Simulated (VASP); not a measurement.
## Rh: relaxation of cell and atoms with r2SCAN

Rh:

```
Rh
1.0
     0.00000    2.64786    2.64786
     2.64786    0.00000    2.64786
     2.64786    2.64786    0.00000
Rh
2
Direct
  0.12500 0.12500 0.12500
  0.87500 0.87500 0.87500
```

This isn't the form of Rh at room conditions, which is fcc.

```json
{
  "Program": "VASP 6.6.1",
  "Task": "relaxation of cell and atoms",
  "Functional": "r2SCAN",
  "Potentials or basis": "VASP PAW PBE potentials, release 64 (Rh_sv_GW)",
  "Cutoff": "680 eV",
  "k mesh": "10 × 10 × 10",
  "Occupations": "fermi-dirac, width 0.1 eV",
  "Spin": "no spin polarisation",
  "Dipole correction": "no",
  "Further INCAR settings": "ALGO = Normal; EDIFF = 1e-07; IBRION = 2; EDIFFG = -0.01; NSW = 80; ISIF = 3"
}
```

```json
{"Relaxed volume": "20.38 Å³/atom", "Relaxed cell": "a = 3.863 Å, b = 3.863 Å, c = 3.863 Å, α = 60.00°, β = 60.00°, γ = 60.00°", "Space group after relaxing (to 0.1 Å)": "Fd-3m (No. 227)", "Energy gained by relaxing": "88.8 meV/atom", "Ionic steps": "17", "Pressure after relaxing": "0.0 GPa", "Band gap on the k mesh": "zero (bands 17 and 18 overlap by 1.26 eV)"}
```

The path:
| step | energy change (eV) | largest force (eV/Å) | pressure (GPa) | volume (Å³) |
| --- | --- | --- | --- | --- |
| 1 | 0.0000 | 0.0000 | 17.14 | 37.13 |
| 2 | 0.3434 | 0.0000 | -17.27 | 48.86 |
| 3 | -0.1772 | 0.0000 | -0.77 | 40.98 |
| 4 | -0.1777 | 0.0000 | -0.10 | 40.80 |
| 5 | -0.1776 | 0.0000 | 0.17 | 40.72 |
| 6 | -0.1777 | 0.0000 | 0.17 | 40.72 |
| 7 | -0.1777 | 0.0000 | 0.15 | 40.72 |
| 8 | -0.1777 | 0.0000 | 0.15 | 40.72 |
| 9 | -0.1777 | 0.0000 | 0.15 | 40.72 |
| 10 | -0.1777 | 0.0000 | 0.15 | 40.73 |
| 11 | -0.1777 | 0.0000 | 0.15 | 40.73 |
| 12 | -0.1777 | 0.0000 | 0.15 | 40.73 |
| 13 | -0.1777 | 0.0000 | 0.14 | 40.73 |
| 14 | -0.1777 | 0.0000 | 0.13 | 40.73 |
| 15 | -0.1777 | 0.0000 | 0.11 | 40.73 |
| 16 | -0.1777 | 0.0000 | 0.09 | 40.74 |
| 17 | -0.1777 | 0.0000 | 0.02 | 40.76 |

Final structure:
```
Rh
1.0
     0.00000    2.73153    2.73153
     2.73153    0.00000    2.73153
     2.73153    2.73153    0.00000
Rh
2
Direct
  0.12500 0.12500 0.12500
  0.87500 0.87500 0.87500
```

Levels at points of the mesh, in eV from the Fermi level:
| k point | band 15 | band 16 | band 17 | band 18 | band 19 | band 20 |
| --- | --- | --- | --- | --- | --- | --- |
| (0.00, 0.00, 0.00) | -1.51 | -1.51 | -1.51 | 0.34 | 0.34 | 13.20 |
| (0.50, 0.00, 0.00) | -1.04 | -1.04 | -0.69 | 0.06 | 0.06 | 2.02 |
| (0.50, 0.50, 0.00) | -2.33 | -2.33 | 0.33 | 0.33 | 2.50 | 2.50 |

It took 15 min on 1 thread of Intel(R) Xeon(R) 6975P-C (Granite Rapids), on a shared host, peak memory 0.24 GiB.

Caveat: the PAW data sets were made with another functional, which shifts forces and pressure a little.
